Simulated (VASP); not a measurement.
# B4Pd (P-6m2) in VASP: single point with PBE

Aim: the single point of B4Pd with PBE.

All numbers are computed with VASP 6.6.1; they aren't measurements. Logs are shortened: lines on timing, memory, paths and dates and some standing lists are left out, and cuts for length are marked.

**1. The cell of the first run**

Symmetry: P-6m2, No. 187, hexagonal system. Conventional cell: a = 2.922 Å, b = 2.922 Å, c = 6.202 Å, α = 90.00°, β = 90.00°, γ = 120.00°. B (site symmetry 3m) has 1 B at 1.59 Å within 2.1 Å. B (site symmetry -6m2) has 3 B at 1.69 Å within 2.2 Å. Within 2.1 Å of B (site symmetry -6m2) lie 5 B at 1.59 to 1.69 Å. Pd (site symmetry -6m2) has 6 B at 2.26 Å and 6 Pd at 2.92 Å within 3.0 Å.

The cell was generated, and may not be a known phase.

**2. Single point, PBE, collinear spin**

Input file INCAR:

```
SYSTEM = B4Pd
PREC = Accurate
ENCUT = 500
EDIFF = 1E-6
ISMEAR = 0
SIGMA = 0.1
LREAL = .False.
LASPH = .True.
NELM = 200
ALGO = Normal
ISIF = 2
LWAVE = .False.
LCHARG = .False.
ISPIN = 2
MAGMOM = 0 0 0 0 1
LORBIT = 11
LMAXMIX = 4
GGA = PE
NBANDS = 23
GGA_COMPAT = .False.
```

Input file KPOINTS:

```
Automatic mesh
0
Gamma
  6 6 4
  0 0 0
```

Input file POSCAR:

```
B4Pd
1.0
    2.9217321825      0.0000000000      0.0000000000
   -1.4608660913      2.5302942931      0.0000000000
    0.0000000000      0.0000000000      6.2022259100
B Pd
4 1
Direct
    0.3333333333      0.6666666667      0.2435989236
    0.3333333333      0.6666666667      0.7564010764
    0.6666666667      0.3333333333      0.5000000000
    0.3333333333      0.6666666667      0.5000000000
    0.0000000000      0.0000000000      0.0000000000
```

Potentials or basis: VASP PAW PBE potentials, release 64 (B, Pd).

The run is started by

```sh
$ cat potpaw_PBE.64/B/POTCAR potpaw_PBE.64/Pd/POTCAR > POTCAR
$ mpirun -np 1 vasp_std > vasp.out
```

OUTCAR:

```text
SYSTEM = B4Pd
   PREC = Accurate
   ENCUT = 500
   EDIFF = 1E-6
   ISMEAR = 0
   LREAL = .False.
   LASPH = .True.
   NELM = 200
   ISIF = 2
   ISPIN = 2
   LORBIT = 11
   GGA = PE

 ion  position               nearest neighbor table
   1  0.333  0.667  0.244-   4 1.59   5 2.26   5 2.26   5 2.26
   2  0.333  0.667  0.756-   4 1.59   5 2.26   5 2.26   5 2.26
   3  0.667  0.333  0.500-   4 1.69   4 1.69   4 1.69
   4  0.333  0.667  0.500-   1 1.59   2 1.59   3 1.69   3 1.69   3 1.69
   5  0.000  0.000  0.000-   1 2.26   2 2.26   1 2.26   2 2.26   1 2.26   2 2.26

  LATTYP: Found a hexagonal cell.
 ALAT       =     2.9217321825
 C/A-ratio  =     2.1227907017

  Lattice vectors:

 A1 = (   2.9217321825,   0.0000000000,   0.0000000000)
 A2 = (  -1.4608660913,   2.5302942931,   0.0000000000)
 A3 = (   0.0000000000,   0.0000000000,   6.2022259100)

Analysis of symmetry for initial positions (statically):
=====================================================================
 Subroutine PRICEL returns:
 Original cell was already a primitive cell.

 Routine SETGRP: Setting up the symmetry group for a
 hexagonal supercell.

 Subroutine GETGRP returns: Found 12 space group operations
 (whereof 12 operations were pure point group operations)
 out of a pool of 24 trial point group operations.

The static configuration has the point symmetry D_3h.

Analysis of symmetry for dynamics (positions and initial velocities):
=====================================================================
 Subroutine PRICEL returns:
 Original cell was already a primitive cell.

 Routine SETGRP: Setting up the symmetry group for a
 hexagonal supercell.

 Subroutine GETGRP returns: Found 12 space group operations
 (whereof 12 operations were pure point group operations)
 out of a pool of 24 trial point group operations.

The dynamic configuration has the point symmetry D_3h.

Analysis of structural, dynamic, and magnetic symmetry:
=====================================================================
 Subroutine PRICEL returns:
 Original cell was already a primitive cell.

 Routine SETGRP: Setting up the symmetry group for a
 hexagonal supercell.

 Subroutine GETGRP returns: Found 12 space group operations
 (whereof 12 operations were pure point group operations)
 out of a pool of 24 trial point group operations.

The overall configuration has the point symmetry D_3h.

 Subroutine INISYM returns: Found 12 space group operations
 (whereof 12 operations are pure point group operations),
 and found     1 'primitive' translations

----------------------------------------------------------------------------------------

                                     Primitive cell

  volume of cell :      45.8521

  direct lattice vectors                    reciprocal lattice vectors
     2.921732182  0.000000000  0.000000000     0.342262719  0.197605473  0.000000000
    -1.460866091  2.530294293  0.000000000     0.000000000  0.395210946  0.000000000
     0.000000000  0.000000000  6.202225910     0.000000000  0.000000000  0.161232437

  length of vectors
     2.921732182  2.921732183  6.202225910     0.395210946  0.395210946  0.161232437

  position of ions in fractional coordinates (direct lattice)
     0.333333333  0.666666667  0.243598924
     0.333333333  0.666666667  0.756401076
     0.666666667  0.333333333  0.500000000
     0.333333333  0.666666667  0.500000000
     0.000000000  0.000000000  0.000000000

  ion indices of the primitive-cell ions
   primitive index   ion index
                 1           1
                 2           2
                 3           3
                 4           4
                 5           5

----------------------------------------------------------------------------------------

 KPOINTS: Automatic mesh

Automatic generation of k-mesh.
 Grid dimensions read from file:
 generate k-points for:    6    6    4

 Generating k-lattice:

  Cartesian coordinates                     Fractional coordinates (reciprocal lattice)
     0.057043786  0.032934245  0.000000000     0.166666667  0.000000000  0.000000000
     0.000000000  0.065868491  0.000000000     0.000000000  0.166666667  0.000000000
     0.000000000  0.000000000  0.040308109     0.000000000  0.000000000  0.250000000

  Length of vectors
     0.065868491  0.065868491  0.040308109

  Shift w.r.t. Gamma in fractional coordinates (k-lattice)
     0.000000000  0.000000000  0.000000000

 Subroutine IBZKPT returns following result:
 ===========================================

 Found     21 irreducible k-points:

 Following reciprocal coordinates:
            Coordinates               Weight
  0.000000  0.000000  0.000000      1.000000
  0.166667  0.000000  0.000000      6.000000
  0.333333  0.000000  0.000000      6.000000
  0.500000  0.000000  0.000000      3.000000
  0.166667  0.166667  0.000000      6.000000
  0.333333  0.166667  0.000000     12.000000
[... 13 lines left out ...]
  0.333333  0.166667  0.500000     12.000000
  0.333333  0.333333  0.500000      2.000000
   k-points           NKPTS =     21   k-points in BZ     NKDIM =     21   number of bands    NBANDS=     23
   number of dos      NEDOS =    301   number of ions     NIONS =      5
   total plane-waves  NPLWV =  27648
   dimension x,y,z NGX =    24 NGY =   24 NGZ =   48
   dimension x,y,z NGXF=    48 NGYF=   48 NGZF=   96
   ions per type =               4   1
   NGX,Y,Z   is equivalent  to a cutoff of  13.66, 13.66, 12.87 a.u.
   NGXF,Y,Z  is equivalent  to a cutoff of  27.31, 27.31, 25.73 a.u.
 SYSTEM =  B4Pd
   PREC   = accura    normal or accurate (medium, high low for compatibility)
   ISTART =      0    job   : 0-new  1-cont  2-samecut
   ICHARG =      2    charge: 1-file 2-atom 10-const
   ISPIN  =      2    spin polarized calculation?
   LNONCOLLINEAR =      F non collinear calculations
   LSORBIT =      F    spin-orbit coupling
   LASPH  =      T    aspherical Exc in radial PAW
   ENCUT  =  500.0 eV  36.75 Ry    6.06 a.u.   5.33  5.33 11.31*2*pi/ulx,y,z
   NELM   =    200;   NELMIN=  2; NELMDL= -5     # of ELM steps
   EDIFF  = 0.1E-05   stopping-criterion for ELM
   LREAL  =      F    real-space projection
   EDIFFG = 0.1E-04   stopping-criterion for IOM
   NSW    =      0    number of steps for IOM
   IBRION =     -1    ionic relax: 0-MD 1-quasi-New 2-CG
   NFREE  =      0    steps in history (QN), initial steepest desc. (CG)
   ISIF   =      2    stress and relaxation
   ISYM   =      2    0-nonsym 1-usesym 2-fastsym
   POTIM  = 0.5000    time-step for ionic-motion
   TEBEG  =    0.0;   TEEND  =   0.0 temperature during run
   PSTRESS=    0.0 pullay stress
   NELECT =      22.0000    total number of electrons
   NUPDOWN=      -1.0000    fix difference up-down
   EMIN   =  10.00;   EMAX   =-10.00  energy-range for DOS
   EFERMI =   0.00;   METHOD = LEGACY
   ISMEAR =     0;   SIGMA  =   0.10  broadening in eV -4-tet -1-fermi 0-gaus
   EFERMI_NEDOS =   21; number of points for ismear=-14 and -15
   IALGO  =     38    algorithm
   IMIX   =      4    mixing-type and parameters
     AMIX     =   0.40;   BMIX     =  1.00
     AMIX_MAG =   1.60;   BMIX_MAG =  1.00
  volume/ion in A,a.u.               =       9.17        61.89
  Fermi-wavevector in a.u.,A,eV,Ry     =   1.281630  2.421930 22.348601  1.642576
  Thomas-Fermi vector in A             =   2.413989
   LORBIT       =     11    0 simple, 1 ext, 2 COOP (PROOUT), +10 PAW based schemes
   GGA     = PE    functional components
   LHFCALC =     F    Hartree Fock is set to
   AEXX    =    0.0000 exact exchange contribution
   IVDW    =     0    specifies the selected vdW correction
   LEPSILON=     F    determine dielectric tensor
   LRPA    =     F    only Hartree local field effects (RPA)
 spin polarized calculation
 Gauss-broadening in eV      SIGMA  =   0.10
  energy-cutoff  :      500.00
  volume of cell :       45.85
 maximum number of plane-waves:      1199
 NGX is ok and might be reduce to    24

 number of electron      22.0000005 magnetization       0.0004419

 number of electron      22.0000005 magnetization      -0.0000851

 Free energy of the ion-electron system (eV)
  ---------------------------------------------------
  ext. energy  EPLUGINS =         0.00000000
  ---------------------------------------------------
  free energy    TOTEN  =       -29.85437518 eV

  energy without entropy =      -29.85077174  energy(sigma->0) =      -29.85257346

 E-fermi :   7.1792     XC(G=0): -12.0375

 val. band max:        7.1711826131   @ k =   0.0000   0.0000   0.0000
 cond. band min:       7.3858940380   @ k =   0.3333   0.0000   0.5000
 fundamental gap:      0.2147114249
 Fermi energy:         7.1791516860

 spin component 1

 k-point     1 :       0.0000    0.0000    0.0000
  band No.  band energies     occupation
      1      -6.6214      1.00000
      2      -2.7046      1.00000
      3      -1.6223      1.00000
      4       2.6048      1.00000
      5       2.9692      1.00000
      6       2.9692      1.00000
[... 519 lines left out ...]
      6       2.5674      1.00000
[... 15 lines left out ...]
     22      21.1754      0.00000
     23      23.9801      0.00000
 Fermi energy:         7.1791516860

 spin component 2

 k-point     1 :       0.0000    0.0000    0.0000
  band No.  band energies     occupation
      1      -6.6214      1.00000
      2      -2.7046      1.00000
      3      -1.6223      1.00000
      4       2.6048      1.00000
      5       2.9692      1.00000
      6       2.9692      1.00000
[... 535 lines left out ...]
     22      21.1754      0.00000
     23      23.9801      0.00000

------------------------ aborting loop because EDIFF is reached ----------------------------------------

  FORCE on cell =-STRESS in cart. coord.  units (eV):
  Direction    XX          YY          ZZ          XY          YZ          ZX
  --------------------------------------------------------------------------------------
  -------------------------------------------------------------------------------------
  Total       -0.0269031     -0.0269031     -0.0561527      0.0000000     -0.0000000     -0.0000000
  in kB       -0.9400566     -0.9400566     -1.9621049      0.0000000     -0.0000000     -0.0000000
  external PRESSURE =      -1.2807394 kB  Pullay stress =       0.0000000 kB

 VOLUME and BASIS-vectors are now :
 -----------------------------------------------------------------------------
  energy-cutoff  :      500.00
  volume of cell :       45.85
      direct lattice vectors                 reciprocal lattice vectors
     2.921732182  0.000000000  0.000000000     0.342262719  0.197605473  0.000000000
    -1.460866091  2.530294293  0.000000000     0.000000000  0.395210946  0.000000000
     0.000000000  0.000000000  6.202225910     0.000000000  0.000000000  0.161232437

 POSITION                                       TOTAL-FORCE (eV/Angst)
 -----------------------------------------------------------------------------------
     -0.00000      1.68686      1.51086        -0.000000      0.000000      0.004873
     -0.00000      1.68686      4.69137        -0.000000     -0.000000     -0.004873
      1.46087      0.84343      3.10111         0.000000      0.000000      0.000000
     -0.00000      1.68686      3.10111         0.000000      0.000000      0.000000
      0.00000      0.00000      0.00000         0.000000      0.000000      0.000000
 -----------------------------------------------------------------------------------
    total drift:                                0.000000     -0.000000      0.000000

  FREE ENERGIE OF THE ION-ELECTRON SYSTEM (eV)
  ---------------------------------------------------
  free  energy   TOTEN  =       -29.8543751799 eV

  energy  without entropy=      -29.8507717366  energy(sigma->0) =      -29.85257346

 total charge

# of ion       s       p       d       tot
------------------------------------------
    1        0.704   0.987   0.000   1.691
    2        0.704   0.987   0.000   1.691
    3        0.718   1.126   0.000   1.844
    4        0.753   1.639   0.000   2.392
    5        0.509   0.735   8.486   9.730
--------------------------------------------------
tot          3.389   5.474   8.486  17.349

 magnetization (x)

# of ion       s       p       d       tot
------------------------------------------
    1        0.000   0.000   0.000   0.000
    2        0.000   0.000   0.000   0.000
    3       -0.000  -0.000   0.000  -0.000
    4       -0.000  -0.000   0.000  -0.000
    5       -0.000  -0.000  -0.000  -0.000
--------------------------------------------------
tot         -0.000  -0.000  -0.000  -0.000
```

Wall time 23 s (1 thread of Intel Xeon 8481C, shared host); peak memory 0.2 GiB.

What came out:

```
Free energy                                           : -29.8544 eV
Pressure                                              : -0.1 GPa
Largest force                                         : 0.005 eV/Å
Band gap on the k mesh                                : zero (filled and empty bands overlap)
Net moment                                            : 0.00 μB per cell
Valence electrons inside the program's atomic spheres : B 1.69, 1.84, 2.39 (each value once); Pd 9.73
```

Forces on the atoms (eV/Å):
```
B    0.000  0.000  0.005
B    0.000  0.000 -0.005
B    0.000  0.000  0.000
B    0.000  0.000  0.000
Pd   0.000  0.000  0.000
```

Stress tensor (GPa, compression positive):
```
-0.09  0.00  0.00
 0.00 -0.09  0.00
 0.00  0.00 -0.20
```

Caveat: the k points lie up to 0.41 Å⁻¹ apart.

The gap in the log of VASP goes by the Fermi energy; the results here count the filled bands.